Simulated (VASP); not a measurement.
# GaNi (P1) in VASP: notebook

Runs on GaNi. Level: LDA. Tasks: single point.

Everything below comes from runs of VASP 6.6.1. Logs are shortened: lines on timing, memory, paths and dates and some standing lists are left out, and cuts for length are marked.

### 1 The cell of the first run

The typed cell holds 2 atoms: a = 2.881 Å, b = 2.881 Å, c = 2.881 Å, α = 90.00°, β = 90.00°, γ = 90.00°.

### 2 Single point, LDA, collinear spin, ferromagnetic start

INCAR

```
SYSTEM = GaNi
ALGO = Normal
EDIFF = 1E-6
ENCUT = 520
ISIF = 2
ISMEAR = -1
ISPIN = 2
LASPH = .TRUE.
LCHARG = .FALSE.
LMAXMIX = 4
LORBIT = 11
LREAL = .FALSE.
LWAVE = .FALSE.
MAGMOM = 0 1
NBANDS = 22
NELM = 150
PREC = Accurate
SIGMA = 0.1
```

KPOINTS

```
k-points
0
G
  7 7 7
  0 0 0
```

POSCAR

```
GaNi
1.0
    2.8811819610      0.0000000000      0.0000000000
    0.0000000000      2.8811819610      0.0000000000
    0.0000000000      0.0000000000      2.8811819610
Ga Ni
1 1
Direct
    0.0022700000      0.0202200000      0.9998300000
    0.5244300000      0.5079000000      0.5006100000
```

Potentials or basis: VASP PAW LDA potentials, release 64 (Ga_d, Ni).

The run is started by

```console
> cat potpaw_LDA.64/Ga_d/POTCAR potpaw_LDA.64/Ni/POTCAR > POTCAR
> mpirun -np 1 vasp_std > vasp.out
```

OUTCAR:

```text
SYSTEM = GaNi
   EDIFF = 1E-6
   ENCUT = 520
   ISIF = 2
   ISMEAR = -1
   ISPIN = 2
   LASPH = .TRUE.
   LORBIT = 11
   LREAL = .FALSE.
   NELM = 150
   PREC = Accurate

 ion  position               nearest neighbor table
   1  0.002  0.020  1.000-   2 2.44   2 2.44   2 2.48   2 2.48   2 2.51   2 2.51   2 2.55   2 2.55

   2  0.524  0.508  0.501-   1 2.44   1 2.44   1 2.48   1 2.48   1 2.51   1 2.51   1 2.55   1 2.55

  LATTYP: Found a simple cubic cell.
 ALAT       =     2.8811819610

  Lattice vectors:

 A1 = (   2.8811819610,   0.0000000000,   0.0000000000)
 A2 = (   0.0000000000,   2.8811819610,   0.0000000000)
 A3 = (   0.0000000000,   0.0000000000,   2.8811819610)

Analysis of symmetry for initial positions (statically):
=====================================================================
 Subroutine PRICEL returns:
 Original cell was already a primitive cell.

 Routine SETGRP: Setting up the symmetry group for a
 simple cubic supercell.

 Subroutine GETGRP returns: Found  1 space group operations
 (whereof  1 operations were pure point group operations)
 out of a pool of 48 trial point group operations.

The static configuration has the point symmetry C_1 .

Analysis of symmetry for dynamics (positions and initial velocities):
=====================================================================
 Subroutine PRICEL returns:
 Original cell was already a primitive cell.

 Routine SETGRP: Setting up the symmetry group for a
 simple cubic supercell.

 Subroutine GETGRP returns: Found  1 space group operations
 (whereof  1 operations were pure point group operations)
 out of a pool of 48 trial point group operations.

The dynamic configuration has the point symmetry C_1 .

Analysis of structural, dynamic, and magnetic symmetry:
=====================================================================
 Subroutine PRICEL returns:
 Original cell was already a primitive cell.

 Routine SETGRP: Setting up the symmetry group for a
 simple cubic supercell.

 Subroutine GETGRP returns: Found  1 space group operations
 (whereof  1 operations were pure point group operations)
 out of a pool of 48 trial point group operations.

The overall configuration has the point symmetry C_1 .

 Subroutine INISYM returns: Found  1 space group operations
 (whereof  1 operations are pure point group operations),
 and found     1 'primitive' translations

----------------------------------------------------------------------------------------

                                     Primitive cell

  volume of cell :      23.9173

  direct lattice vectors                    reciprocal lattice vectors
     2.881181961  0.000000000  0.000000000     0.347079780  0.000000000  0.000000000
     0.000000000  2.881181961  0.000000000     0.000000000  0.347079780  0.000000000
     0.000000000  0.000000000  2.881181961     0.000000000  0.000000000  0.347079780

  length of vectors
     2.881181961  2.881181961  2.881181961     0.347079780  0.347079780  0.347079780

  position of ions in fractional coordinates (direct lattice)
     0.002270000  0.020220000  0.999830000
     0.524430000  0.507900000  0.500610000

  ion indices of the primitive-cell ions
   primitive index   ion index
                 1           1
                 2           2

----------------------------------------------------------------------------------------

 KPOINTS: k-points

Automatic generation of k-mesh.
 Grid dimensions read from file:
 generate k-points for:    7    7    7

 Generating k-lattice:

  Cartesian coordinates                     Fractional coordinates (reciprocal lattice)
     0.049582826  0.000000000  0.000000000     0.142857143  0.000000000  0.000000000
     0.000000000  0.049582826  0.000000000     0.000000000  0.142857143  0.000000000
     0.000000000  0.000000000  0.049582826     0.000000000  0.000000000  0.142857143

  Length of vectors
     0.049582826  0.049582826  0.049582826

  Shift w.r.t. Gamma in fractional coordinates (k-lattice)
     0.000000000  0.000000000  0.000000000

 Subroutine IBZKPT returns following result:
 ===========================================

 Found    172 irreducible k-points:

 Following reciprocal coordinates:
            Coordinates               Weight
  0.000000  0.000000  0.000000      1.000000
  0.142857  0.000000  0.000000      2.000000
  0.000000  0.142857  0.000000      2.000000
  0.000000  0.000000  0.142857      2.000000
  0.285714  0.000000  0.000000      2.000000
  0.000000  0.285714  0.000000      2.000000
[... 16 lines left out ...]
  0.000000 -0.285714  0.142857      2.000000
 -0.142857  0.000000  0.285714      2.000000
 [... further k-points ...]
   k-points           NKPTS =    172   k-points in BZ     NKDIM =    172   number of bands    NBANDS=     22
   number of dos      NEDOS =    301   number of ions     NIONS =      2
   total plane-waves  NPLWV =  13824
   dimension x,y,z NGX =    24 NGY =   24 NGZ =   24
   dimension x,y,z NGXF=    48 NGYF=   48 NGZF=   48
   ions per type =               1   1
   NGX,Y,Z   is equivalent  to a cutoff of  13.85, 13.85, 13.85 a.u.
   NGXF,Y,Z  is equivalent  to a cutoff of  27.70, 27.70, 27.70 a.u.
 SYSTEM =  GaNi
   PREC   = accura    normal or accurate (medium, high low for compatibility)
   ISTART =      0    job   : 0-new  1-cont  2-samecut
   ICHARG =      2    charge: 1-file 2-atom 10-const
   ISPIN  =      2    spin polarized calculation?
   LNONCOLLINEAR =      F non collinear calculations
   LSORBIT =      F    spin-orbit coupling
   LASPH  =      T    aspherical Exc in radial PAW
   ENCUT  =  520.0 eV  38.22 Ry    6.18 a.u.   5.36  5.36  5.36*2*pi/ulx,y,z
   NELM   =    150;   NELMIN=  2; NELMDL= -5     # of ELM steps
   EDIFF  = 0.1E-05   stopping-criterion for ELM
   LREAL  =      F    real-space projection
   EDIFFG = 0.1E-04   stopping-criterion for IOM
   NSW    =      0    number of steps for IOM
   IBRION =     -1    ionic relax: 0-MD 1-quasi-New 2-CG
   NFREE  =      0    steps in history (QN), initial steepest desc. (CG)
   ISIF   =      2    stress and relaxation
   ISYM   =      2    0-nonsym 1-usesym 2-fastsym
   POTIM  = 0.5000    time-step for ionic-motion
   TEBEG  =    0.0;   TEEND  =   0.0 temperature during run
   PSTRESS=    0.0 pullay stress
   NELECT =      23.0000    total number of electrons
   NUPDOWN=      -1.0000    fix difference up-down
   EMIN   =  10.00;   EMAX   =-10.00  energy-range for DOS
   EFERMI =   0.00;   METHOD = LEGACY
   ISMEAR =    -1;   SIGMA  =   0.10  broadening in eV -4-tet -1-fermi 0-gaus
   EFERMI_NEDOS =   21; number of points for ismear=-14 and -15
   IALGO  =     38    algorithm
   IMIX   =      4    mixing-type and parameters
     AMIX     =   0.40;   BMIX     =  1.00
     AMIX_MAG =   1.60;   BMIX_MAG =  1.00
  volume/ion in A,a.u.               =      11.96        80.70
  Fermi-wavevector in a.u.,A,eV,Ry     =   1.615896  3.053601 35.526446  2.611120
  Thomas-Fermi vector in A             =   2.710570
   LORBIT       =     11    0 simple, 1 ext, 2 COOP (PROOUT), +10 PAW based schemes
   GGA     = CA    functional components
   LHFCALC =     F    Hartree Fock is set to
   AEXX    =    0.0000 exact exchange contribution
   IVDW    =     0    specifies the selected vdW correction
   LEPSILON=     F    determine dielectric tensor
   LRPA    =     F    only Hartree local field effects (RPA)
 spin polarized calculation
  energy-cutoff  :      520.00
  volume of cell :       23.92
 maximum number of plane-waves:       659
 NGX is ok and might be reduce to    24
   NGX = 11   NGY = 11   NGZ = 11

 number of electron      23.0000018 magnetization      -0.0005939

 number of electron      23.0000018 magnetization       0.0000914

 Free energy of the ion-electron system (eV)
  ---------------------------------------------------
  ext. energy  EPLUGINS =         0.00000000
  ---------------------------------------------------
  free energy    TOTEN  =       -11.05518641 eV

  energy without entropy =      -11.03352233  energy(sigma->0) =      -11.04435437

 E-fermi :   9.4174     XC(G=0): -13.4673

 val. band max:        9.3159735288   @ k =   0.2857   0.0000   0.0000
 cond. band min:       9.4722107365   @ k =  -0.2857   0.2857   0.4286
 fundamental gap:      0.1562372077
 Fermi energy:         9.4173820807

 spin component 1

 k-point     1 :       0.0000    0.0000    0.0000
  band No.  band energies     occupation
      1      -6.0943      1.00000
      2      -6.0942      1.00000
      3      -5.7575      1.00000
      4      -5.7557      1.00000
      5      -5.7548      1.00000
      6      -2.9536      1.00000
[... 14 lines left out ...]
     21      33.6317      0.00000
     22      33.6651      0.00000

 k-point     2 :       0.1429    0.0000    0.0000
  band No.  band energies     occupation
      1      -6.0846      1.00000
      2      -6.0447      1.00000
      3      -5.7749      1.00000
      4      -5.7746      1.00000
      5      -5.7522      1.00000
      6      -2.5706      1.00000
[... 542 lines left out ...]
 k-point    24 :      -0.1429    0.0000    0.2857
  band No.  band energies     occupation
      1      -6.0320      1.00000
      2      -5.9071      1.00000
      3      -5.8540      1.00000
      4      -5.8175      1.00000
      5      -5.7650      1.00000
      6      -1.0598      1.00000
[... 14 lines left out ...]
     21      31.0107      0.00000
     22      31.2879      0.00000

 [... further k-points ...]

 spin component 2

 k-point     1 :       0.0000    0.0000    0.0000
  band No.  band energies     occupation
      1      -6.0943      1.00000
      2      -6.0942      1.00000
      3      -5.7575      1.00000
      4      -5.7557      1.00000
      5      -5.7548      1.00000
      6      -2.9536      1.00000
[... 14 lines left out ...]
     21      33.6318      0.00000
     22      33.6531      0.00000

 k-point     2 :       0.1429    0.0000    0.0000
  band No.  band energies     occupation
      1      -6.0846      1.00000
      2      -6.0447      1.00000
      3      -5.7749      1.00000
      4      -5.7746      1.00000
      5      -5.7522      1.00000
      6      -2.5706      1.00000
[... 542 lines left out ...]
 k-point    24 :      -0.1429    0.0000    0.2857
  band No.  band energies     occupation
      1      -6.0320      1.00000
      2      -5.9071      1.00000
      3      -5.8540      1.00000
      4      -5.8175      1.00000
      5      -5.7650      1.00000
      6      -1.0598      1.00000
[... 14 lines left out ...]
     21      31.0107      0.00000
     22      31.2879      0.00000

 [... further k-points ...]
[... 5 lines left out ...]
  --------------------------------------------------------------------------------------
  -------------------------------------------------------------------------------------
  Total       -0.9855318     -0.9597411     -0.9479023     -0.0546487     -0.0019581      0.0034876
  in kB      -66.0190308    -64.2913629    -63.4983023     -3.6608221     -0.1311716      0.2336305
  external PRESSURE =     -64.6028987 kB  Pullay stress =       0.0000000 kB

 VOLUME and BASIS-vectors are now :
 -----------------------------------------------------------------------------
  energy-cutoff  :      520.00
  volume of cell :       23.92
      direct lattice vectors                 reciprocal lattice vectors
     2.881181961  0.000000000  0.000000000     0.347079780  0.000000000  0.000000000
     0.000000000  2.881181961  0.000000000     0.000000000  0.347079780  0.000000000
     0.000000000  0.000000000  2.881181961     0.000000000  0.000000000  0.347079780

 POSITION                                       TOTAL-FORCE (eV/Angst)
 -----------------------------------------------------------------------------------
      0.00654      0.05826      2.88069         0.290893     -0.164186      0.010515
      1.51098      1.46335      1.44235        -0.290893      0.164186     -0.010515
 -----------------------------------------------------------------------------------
    total drift:                               -0.000738     -0.000155     -0.000023

  FREE ENERGIE OF THE ION-ELECTRON SYSTEM (eV)
  ---------------------------------------------------
  free  energy   TOTEN  =       -11.0551864051 eV

  energy  without entropy=      -11.0335223275  energy(sigma->0) =      -11.04435437

 total charge

# of ion       s       p       d       tot
------------------------------------------
    1        0.853   0.876  10.041  11.771
    2        0.440   0.479   8.520   9.439
--------------------------------------------------
tot          1.293   1.355  18.561  21.210

 magnetization (x)

# of ion       s       p       d       tot
------------------------------------------
    1       -0.000   0.000  -0.000   0.000
    2        0.000  -0.000   0.000   0.000
--------------------------------------------------
tot          0.000   0.000   0.000   0.000
```

Wall time 2.7 min (1 thread of Oxide Virtual Turin-like, shared host); peak memory 0.21 GiB.

What came out:

- Free energy: -11.0552 eV
- Pressure: -6.5 GPa
- Largest force: 0.334 eV/Å
- Net moment: 0.00 μB per cell
- Valence electrons inside the program's atomic spheres: Ga 11.77; Ni 9.44

Forces in eV/Å, atoms in the order of the input:
```
Ga   0.291 -0.164  0.011
Ni  -0.291  0.164 -0.011
```

Levels at points of the mesh, in eV from the Fermi level:
Spin up:
```csv
k point,band 9,band 10,band 11,band 12,band 13,band 14
"(0.00, 0.00, 0.00)",-1.59,-1.58,-1.58,4.78,4.79,4.81
```
Spin down:
```tsv
k point	band 8	band 9	band 10	band 11	band 12	band 13	band 14	band 15
(0.00, 0.00, 0.00)	-3.07	-1.59	-1.58	-1.58	4.78	4.79	4.81	10.59
```

### 3 Single point, LDA, collinear spin, ferromagnetic start

This run uses another cell than the first one, of 12.02 Å³/atom, 1.005 times its volume.

INCAR

```
PREC = Accurate
ENCUT = 520
EDIFF = 1E-7
ISMEAR = -1
SIGMA = 0.1
LREAL = False
LASPH = True
NELM = 150
ALGO = Normal
ISIF = 2
LWAVE = False
LCHARG = True
ISPIN = 2
MAGMOM = 0 1
LORBIT = 11
LMAXMIX = 4
GGA = CA
LELF = True
LVHAR = True
NBANDS = 22
```

KPOINTS

```
Automatic mesh
0
Gamma
  7 7 7
```

POSCAR

```
GaNi
1.0
    2.8860000000      0.0000000000      0.0000000000
    0.0000000000      2.8860000000      0.0000000000
    0.0000000000      0.0000000000      2.8860000000
Ga Ni
1 1
Direct
    0.0022700000      0.0202200000      0.9998300000
    0.5244300000      0.5079000000      0.5006100000
```

Potentials or basis: VASP PAW LDA potentials, release 64 (Ga_d, Ni).

The run is started by

```console
> cat potpaw_LDA.64/Ga_d/POTCAR potpaw_LDA.64/Ni/POTCAR > POTCAR
> mpirun -np 1 vasp_std > vasp.out
```

Run time: 2.8 min. Hardware: 1 thread of Oxide Virtual Turin-like, shared host; peak memory 0.21 GiB.

It converged, with:

```yaml
Free_energy: -11.0501 eV
Pressure: -7.2 GPa
Largest_force: 0.325 eV/Å
Net_moment: 0.00 μB per cell
Valence_electrons_inside_the_program's_atomic_spheres: Ga 11.76; Ni 9.43
```

Forces on the atoms (eV/Å):
```
Ga   0.283 -0.160  0.010
Ni  -0.283  0.160 -0.010
```

Stress tensor (GPa, compression positive):
```
-7.37 -0.36  0.02
-0.36 -7.20 -0.01
 0.02 -0.01 -7.13
```

Levels at points of the mesh, in eV from the Fermi level:
Spin up:
| k point | band 7 | band 8 | band 9 | band 10 | band 11 | band 12 | band 13 | band 14 | band 15 | band 16 |
| --- | --- | --- | --- | --- | --- | --- | --- | --- | --- | --- |
| (0.00, 0.00, 0.00) | -3.05 | -3.05 | -1.57 | -1.57 | -1.57 | 4.77 | 4.78 | 4.80 | 10.57 | 10.59 |
Spin down:
```
           k point  band 9  band 10  band 11  band 12  band 13  band 14
(0.00, 0.00, 0.00)   -1.57    -1.57    -1.57     4.77     4.78     4.80
```

(Continued in part 2 of 2.)
